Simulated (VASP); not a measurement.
# CaO (P1) in VASP: notebook

CaO is run at these levels: HF; tasks: single point.

All numbers are computed with VASP 6.6.1; they aren't measurements. Logs are shortened: lines on timing, memory, paths and dates and some standing lists are left out, and cuts for length are marked.

**1. The cell of the first run**

The typed cell holds 2 atoms: a = 3.282 Å, b = 3.282 Å, c = 3.282 Å, α = 60.00°, β = 60.00°, γ = 60.00°.

**2. Single point, HF**

POSCAR

```
CaO
1.0
    0.0000000000      2.3208250000      2.3208250000
    2.3208250000      0.0000000000      2.3208250000
    2.3208250000      2.3208250000      0.0000000000
Ca O
1 1
Direct
    0.0000000000      0.0000000000      0.0000000000
    0.5250000000      0.5000000000      0.4850000000
```

INCAR.step1

```
  PREC = Accurate
  ENCUT = 520
  EDIFF = 1E-5
  ISMEAR = 0
  SIGMA = 0.01
  LREAL = F
  LASPH = T
  NELM = 120
  ALGO = Normal
  ISIF = 2
  LWAVE = T
  LCHARG = F
  NBANDS = 15
  GGA = PE
  GGA_COMPAT = F
```

INCAR.step2

```
  PREC = Accurate
  ENCUT = 520
  EDIFF = 1E-6
  ISMEAR = 0
  SIGMA = 0.01
  LREAL = F
  LASPH = T
  NELM = 120
  ALGO = Normal
  ISIF = 2
  LWAVE = F
  LCHARG = F
  GGA = PE
  LHFCALC = T
  AEXX = 1.0
  ALDAC = 0.0
  AGGAC = 0.0
  PRECFOCK = Normal
  NBANDS = 15
  ISTART = 1
  GGA_COMPAT = F
```

KPOINTS

```
Automatic mesh
0
Gamma
  2 2 2
```

Potentials or basis: VASP PAW PBE potentials, release 64 (Ca_sv, O).

Run with:

```console
cat potpaw_PBE.64/Ca_sv/POTCAR potpaw_PBE.64/O/POTCAR > POTCAR
cp INCAR.step1 INCAR
mpirun -np 1 vasp_std > vasp.out
cp INCAR.step2 INCAR
mpirun -np 1 vasp_std > vasp.out
```

OUTCAR:

```text
PREC = Accurate
   ENCUT = 520
   EDIFF = 1E-6
   ISMEAR = 0
   LREAL = F
   LASPH = T
   NELM = 120
   ISIF = 2
   GGA = PE
   LHFCALC = T
   AEXX = 1.0
   PRECFOCK = Normal
   ISTART = 1

 ion  position               nearest neighbor table
   1  0.000  0.000  0.000-   2 2.26   2 2.29   2 2.30   2 2.35   2 2.36   2 2.38
   2  0.525  0.500  0.485-   1 2.26   1 2.29   1 2.30   1 2.35   1 2.36   1 2.38

  LATTYP: Found a face centered cubic cell.
 ALAT       =     4.6416500000

  Lattice vectors:

 A1 = (   0.0000000000,   2.3208250000,   2.3208250000)
 A2 = (   2.3208250000,   0.0000000000,   2.3208250000)
 A3 = (   2.3208250000,   2.3208250000,   0.0000000000)

Analysis of symmetry for initial positions (statically):
=====================================================================
 Subroutine PRICEL returns:
 Original cell was already a primitive cell.

 Routine SETGRP: Setting up the symmetry group for a
 face centered cubic supercell.

 Subroutine GETGRP returns: Found  1 space group operations
 (whereof  1 operations were pure point group operations)
 out of a pool of 48 trial point group operations.

The static configuration has the point symmetry C_1 .

Analysis of symmetry for dynamics (positions and initial velocities):
=====================================================================
 Subroutine PRICEL returns:
 Original cell was already a primitive cell.

 Routine SETGRP: Setting up the symmetry group for a
 face centered cubic supercell.

 Subroutine GETGRP returns: Found  1 space group operations
 (whereof  1 operations were pure point group operations)
 out of a pool of 48 trial point group operations.

The dynamic configuration has the point symmetry C_1 .

 Subroutine INISYM returns: Found  1 space group operations
 (whereof  1 operations are pure point group operations),
 and found     1 'primitive' translations

----------------------------------------------------------------------------------------

                                     Primitive cell

  volume of cell :      25.0010

  direct lattice vectors                    reciprocal lattice vectors
     0.000000000  2.320825000  2.320825000    -0.215440630  0.215440630  0.215440630
     2.320825000  0.000000000  2.320825000     0.215440630 -0.215440630  0.215440630
     2.320825000  2.320825000  0.000000000     0.215440630  0.215440630 -0.215440630

  length of vectors
     3.282142191  3.282142191  3.282142191     0.373154117  0.373154117  0.373154117

  position of ions in fractional coordinates (direct lattice)
     0.000000000  0.000000000  0.000000000
     0.525000000  0.500000000  0.485000000

  ion indices of the primitive-cell ions
   primitive index   ion index
                 1           1
                 2           2

----------------------------------------------------------------------------------------

 KPOINTS: Automatic mesh

Automatic generation of k-mesh.
 Grid dimensions read from file:
 generate k-points for:    2    2    2

 Generating k-lattice:

  Cartesian coordinates                     Fractional coordinates (reciprocal lattice)
    -0.107720315  0.107720315  0.107720315     0.500000000  0.000000000  0.000000000
     0.107720315 -0.107720315  0.107720315     0.000000000  0.500000000  0.000000000
     0.107720315  0.107720315 -0.107720315     0.000000000  0.000000000  0.500000000

  Length of vectors
     0.186577059  0.186577059  0.186577059

  Shift w.r.t. Gamma in fractional coordinates (k-lattice)
     0.000000000  0.000000000  0.000000000

 Subroutine IBZKPT returns following result:
 ===========================================

 Found      8 irreducible k-points:

 Following reciprocal coordinates:
            Coordinates               Weight
  0.000000  0.000000  0.000000      1.000000
  0.500000  0.000000  0.000000      1.000000
  0.000000  0.500000  0.000000      1.000000
  0.000000  0.000000  0.500000      1.000000
  0.500000  0.500000  0.500000      1.000000
  0.500000  0.500000  0.000000      1.000000
  0.000000  0.500000  0.500000      1.000000
  0.500000  0.000000  0.500000      1.000000
   k-points           NKPTS =      8   k-points in BZ     NKDIM =      8   number of bands    NBANDS=     15
   number of dos      NEDOS =    301   number of ions     NIONS =      2
   total plane-waves  NPLWV =  13824
   dimension x,y,z NGX =    24 NGY =   24 NGZ =   24
   dimension x,y,z NGXF=    48 NGYF=   48 NGZF=   48
   ions per type =               1   1
   NGX,Y,Z   is equivalent  to a cutoff of  12.16, 12.16, 12.16 a.u.
   NGXF,Y,Z  is equivalent  to a cutoff of  24.31, 24.31, 24.31 a.u.
 SYSTEM =  unknown system
   PREC   = accura    normal or accurate (medium, high low for compatibility)
   ISTART =      1    job   : 0-new  1-cont  2-samecut
   ICHARG =      0    charge: 1-file 2-atom 10-const
   ISPIN  =      1    spin polarized calculation?
   LNONCOLLINEAR =      F non collinear calculations
   LSORBIT =      F    spin-orbit coupling
   LASPH  =      T    aspherical Exc in radial PAW
   ENCUT  =  520.0 eV  38.22 Ry    6.18 a.u.   6.10  6.10  6.10*2*pi/ulx,y,z
   NELM   =    120;   NELMIN=  2; NELMDL=  0     # of ELM steps
   EDIFF  = 0.1E-05   stopping-criterion for ELM
   LREAL  =      F    real-space projection
   EDIFFG = 0.1E-04   stopping-criterion for IOM
   NSW    =      0    number of steps for IOM
   IBRION =     -1    ionic relax: 0-MD 1-quasi-New 2-CG
   NFREE  =      0    steps in history (QN), initial steepest desc. (CG)
   ISIF   =      2    stress and relaxation
   ISYM   =      3    0-nonsym 1-usesym 2-fastsym
   POTIM  = 0.5000    time-step for ionic-motion
   TEBEG  =    0.0;   TEEND  =   0.0 temperature during run
   PSTRESS=    0.0 pullay stress
   NELECT =      16.0000    total number of electrons
   NUPDOWN=      -1.0000    fix difference up-down
   EMIN   =  10.00;   EMAX   =-10.00  energy-range for DOS
   EFERMI =   0.00;   METHOD = LEGACY
   ISMEAR =     0;   SIGMA  =   0.01  broadening in eV -4-tet -1-fermi 0-gaus
   EFERMI_NEDOS =   21; number of points for ismear=-14 and -15
   IALGO  =     38    algorithm
   IMIX   =      1    mixing-type and parameters
     AMIX     =   0.40;   BMIX     =  1.00
     AMIX_MAG =   1.60;   BMIX_MAG =  1.00
  volume/ion in A,a.u.               =      12.50        84.36
  Fermi-wavevector in a.u.,A,eV,Ry     =   1.410790  2.666007 27.080070  1.990329
  Thomas-Fermi vector in A             =   2.532708
   LORBIT       =      0    0 simple, 1 ext, 2 COOP (PROOUT), +10 PAW based schemes
   GGA     = PE    functional components
   LHFCALC =     T    Hartree Fock is set to
   PRECFOCK=normal    Normal, Fast or Accurate (Low or Medium for compatibility)
   ENCUT4O =  -1.0   cutoff for four orbital integrals eV
   NKREDX  =     1    reduce k-point grid by
   NKREDY  =     1    reduce k-point grid by
   NKREDZ  =     1    reduce k-point grid by
   AEXX    =    1.0000 exact exchange contribution
   HFSCREEN=    0.0000 screening length (either q_TF or 0.3 A-1)
   HFSCREENC=   0.0000 screening length for correlation (either q_TF or 0.3 A-1)
   ENCUTFOCK=  -1.0 apply spherical cutoff to Coloumb kernel
   IVDW    =     0    specifies the selected vdW correction
   LEPSILON=     F    determine dielectric tensor
   LRPA    =     F    only Hartree local field effects (RPA)
 non-spin polarized calculation
 Gauss-broadening in eV      SIGMA  =   0.01
  energy-cutoff  :      520.00
  volume of cell :       25.00
 maximum number of plane-waves:       692
  NGX = 20; NGY = 20; NGZ = 20

 number of electron      16.0000000 magnetization

 Free energy of the ion-electron system (eV)
  ---------------------------------------------------
  ext. energy  EPLUGINS =         0.00000000
  ---------------------------------------------------
  free energy    TOTEN  =       -22.40024423 eV

  energy without entropy =      -22.40024423  energy(sigma->0) =      -22.40024423

 E-fermi :  -2.2112     XC(G=0):   0.0000

 val. band max:       -2.3453595785   @ k =   0.0000   0.0000   0.0000
 cond. band min:      12.3061871930   @ k =   0.5000   0.5000   0.0000
 fundamental gap:     14.6515467715
 Fermi energy:        -2.2112284013

 k-point     1 :       0.0000    0.0000    0.0000
  band No.  band energies     occupation
      1     -48.7719      2.00000
      2     -23.7793      2.00000
      3     -23.6622      2.00000
      4     -23.6605      2.00000
      5     -23.3650      2.00000
      6      -2.3500      2.00000
      7      -2.3470      2.00000
      8      -2.3454      2.00000
      9      14.1433      0.00000
     10      16.1951      0.00000
     11      16.2145      0.00000
     12      16.2364      0.00000
     13      18.5777      0.00000
     14      18.5985      0.00000
     15      24.2915      0.00000

 k-point     2 :       0.5000    0.0000    0.0000
  band No.  band energies     occupation
      1     -48.5860      2.00000
      2     -26.4685      2.00000
      3     -23.7059      2.00000
      4     -23.7035      2.00000
      5     -20.5258      2.00000
      6      -5.4976      2.00000
      7      -3.8538      2.00000
      8      -3.8490      2.00000
      9      17.2616      0.00000
     10      17.9912      0.00000
     11      19.7604      0.00000
     12      19.7741      0.00000
     13      23.1028      0.00000
     14      23.1459      0.00000
     15      26.9458      0.00000

 k-point     3 :       0.0000    0.5000    0.0000
  band No.  band energies     occupation
      1     -48.5853      2.00000
      2     -26.4834      2.00000
      3     -23.7078      2.00000
      4     -23.7054      2.00000
      5     -20.5095      2.00000
      6      -5.4973      2.00000
      7      -3.8370      2.00000
      8      -3.8238      2.00000
      9      17.3114      0.00000
     10      17.8428      0.00000
     11      19.7386      0.00000
     12      19.7751      0.00000
     13      23.0817      0.00000
     14      23.1198      0.00000
     15      26.9879      0.00000

 k-point     4 :       0.0000    0.0000    0.5000
  band No.  band energies     occupation
      1     -48.5856      2.00000
      2     -26.4780      2.00000
      3     -23.7071      2.00000
      4     -23.7047      2.00000
      5     -20.5154      2.00000
      6      -5.4974      2.00000
      7      -3.8456      2.00000
      8      -3.8303      2.00000
      9      17.2891      0.00000
     10      17.9006      0.00000
     11      19.7392      0.00000
     12      19.7819      0.00000
     13      23.0875      0.00000
     14      23.1311      0.00000
     15      26.9725      0.00000

 k-point     5 :       0.5000    0.5000    0.5000
  band No.  band energies     occupation
      1     -48.5854      2.00000
      2     -26.4810      2.00000
      3     -23.7075      2.00000
      4     -23.7051      2.00000
      5     -20.5122      2.00000
      6      -5.4973      2.00000
      7      -3.8411      2.00000
      8      -3.8264      2.00000
      9      17.3007      0.00000
     10      17.8692      0.00000
     11      19.7381      0.00000
     12      19.7789      0.00000
     13      23.0841      0.00000
     14      23.1251      0.00000
     15      26.9810      0.00000

 k-point     6 :       0.5000    0.5000    0.0000
  band No.  band energies     occupation
      1     -48.5318      2.00000
      2     -24.7370      2.00000
      3     -24.0724      2.00000
      4     -24.0468      2.00000
      5     -23.1122      2.00000
      6      -3.6818      2.00000
      7      -2.7345      2.00000
      8      -2.7271      2.00000
      9      12.3062      0.00000
     10      19.3262      0.00000
     11      20.5692      0.00000
     12      21.7341      0.00000
     13      21.7885      0.00000
     14      21.8078      0.00000
     15      24.9839      0.00000

 k-point     7 :       0.0000    0.5000    0.5000
  band No.  band energies     occupation
      1     -48.5321      2.00000
      2     -24.6951      2.00000
      3     -24.1101      2.00000
      4     -24.0459      2.00000
      5     -23.1159      2.00000
      6      -3.6864      2.00000
      7      -2.7499      2.00000
      8      -2.7301      2.00000
      9      12.3283      0.00000
     10      19.3329      0.00000
     11      20.5700      0.00000
     12      21.7499      0.00000
     13      21.7896      0.00000
     14      21.8464      0.00000
     15      24.9043      0.00000

 k-point     8 :       0.5000    0.0000    0.5000
  band No.  band energies     occupation
      1     -48.5322      2.00000
      2     -24.6810      2.00000
      3     -24.1211      2.00000
      4     -24.0474      2.00000
      5     -23.1172      2.00000
      6      -3.6878      2.00000
      7      -2.7529      2.00000
      8      -2.7329      2.00000
      9      12.3353      0.00000
     10      19.3347      0.00000
     11      20.5703      0.00000
     12      21.7527      0.00000
     13      21.7905      0.00000
     14      21.8613      0.00000
     15      24.8785      0.00000

------------------------ aborting loop because EDIFF is reached ----------------------------------------

  FORCE on cell =-STRESS in cart. coord.  units (eV):
  Direction    XX          YY          ZZ          XY          YZ          ZX
  --------------------------------------------------------------------------------------
  -------------------------------------------------------------------------------------
  Total        3.0026674      2.9705501      3.1054656      0.0038195     -0.0065128      0.0097584
  in kB      192.4246207    190.3663973    199.0123948      0.2447689     -0.4173679      0.6253606
  external PRESSURE =     193.9344709 kB  Pullay stress =       0.0000000 kB

 VOLUME and BASIS-vectors are now :
 -----------------------------------------------------------------------------
  energy-cutoff  :      520.00
  volume of cell :       25.00
      direct lattice vectors                 reciprocal lattice vectors
     0.000000000  2.320825000  2.320825000    -0.215440630  0.215440630  0.215440630
     2.320825000  0.000000000  2.320825000     0.215440630 -0.215440630  0.215440630
     2.320825000  2.320825000  0.000000000     0.215440630  0.215440630 -0.215440630

 POSITION                                       TOTAL-FORCE (eV/Angst)
 -----------------------------------------------------------------------------------
      0.00000      0.00000      0.00000        -0.138393      0.091459      0.237020
      2.28601      2.34403      2.37885         0.138393     -0.091459     -0.237020
 -----------------------------------------------------------------------------------
    total drift:                                0.000106     -0.000078     -0.000145

  FREE ENERGIE OF THE ION-ELECTRON SYSTEM (eV)
  ---------------------------------------------------
  free  energy   TOTEN  =       -22.4002442276 eV

  energy  without entropy=      -22.4002442276  energy(sigma->0) =      -22.40024423
```

Wall time 34 s (1 thread of Intel Xeon Platinum 8559C (Emerald Rapids), shared host); peak memory 0.15 GiB.

What came out:

```
Free energy            : -22.4002 eV
Pressure               : 19.4 GPa
Largest force          : 0.289 eV/Å
Band gap on the k mesh : 14.65 eV (least direct gap 15.03 eV)
```

Forces on the atoms (eV/Å):
```
Ca  -0.138  0.091  0.237
O    0.138 -0.091 -0.237
```

Caveat: the k points lie up to 1.17 Å⁻¹ apart; the PAW data sets were made with another functional, which shifts forces and pressure a little. A k mesh can miss the band edges.

**3. Single point, HF**

POSCAR is that of step 2.

INCAR.step1

```
SYSTEM = CaO
  ALGO = Normal
  EDIFF = 1E-5
  ENCUT = 520
  GGA = PE
  GGA_COMPAT = .FALSE.
  ISIF = 2
  ISMEAR = 0
  LASPH = .TRUE.
  LCHARG = .FALSE.
  LREAL = .FALSE.
  LWAVE = .TRUE.
  NBANDS = 15
  NELM = 120
  PREC = Accurate
  SIGMA = 0.01
```

INCAR.step2

```
SYSTEM = CaO
  AEXX = 1.0
  AGGAC = 0.0
  ALDAC = 0.0
  ALGO = Normal
  EDIFF = 1E-6
  ENCUT = 520
  GGA = PE
  GGA_COMPAT = .FALSE.
  ISIF = 2
  ISMEAR = 0
  ISTART = 1
  LASPH = .TRUE.
  LCHARG = .FALSE.
  LHFCALC = .TRUE.
  LREAL = .FALSE.
  LWAVE = .FALSE.
  NBANDS = 15
  NELM = 120
  PREC = Accurate
  PRECFOCK = Normal
  SIGMA = 0.01
```

KPOINTS

```
k-points
0
G
  3 3 3
  0 0 0
```

Potentials or basis: VASP PAW PBE potentials, release 64 (Ca_sv, O).

Run with:

```console
cat potpaw_PBE.64/Ca_sv/POTCAR potpaw_PBE.64/O/POTCAR > POTCAR
cp INCAR.step1 INCAR
mpirun -np 1 vasp_std > vasp.out
cp INCAR.step2 INCAR
mpirun -np 1 vasp_std > vasp.out
```

Wall time 2.6 min (1 thread of Intel Xeon Platinum 8559C (Emerald Rapids), shared host); peak memory 0.15 GiB.

The run converged. Its results:

| Item | Value |
| --- | --- |
| Free energy | -21.9179 eV |
| Pressure | 21.6 GPa |
| Largest force | 0.490 eV/Å |
| Band gap on the k mesh | 15.01 eV (least direct gap 15.42 eV) |

Forces in eV/Å, atoms in the order of the input:
```
Ca  -0.236  0.157  0.400
O    0.236 -0.157 -0.400
```

Stress tensor (GPa, compression positive):
```
21.43  0.06  0.16
 0.06 21.23 -0.10
 0.16 -0.10 22.07
```

Levels at points of the mesh, in eV from the valence-band top:
```tsv
k point	band 6	band 7	band 8	band 9	band 10	band 11
(0.00, 0.00, 0.00)	0.00	0.00	0.00	16.06	18.27	18.29
```

Caveat: the k points lie up to 0.78 Å⁻¹ apart; the PAW data sets were made with another functional, which shifts forces and pressure a little. A k mesh can miss the band edges.

(Continued in part 2 of 2.)
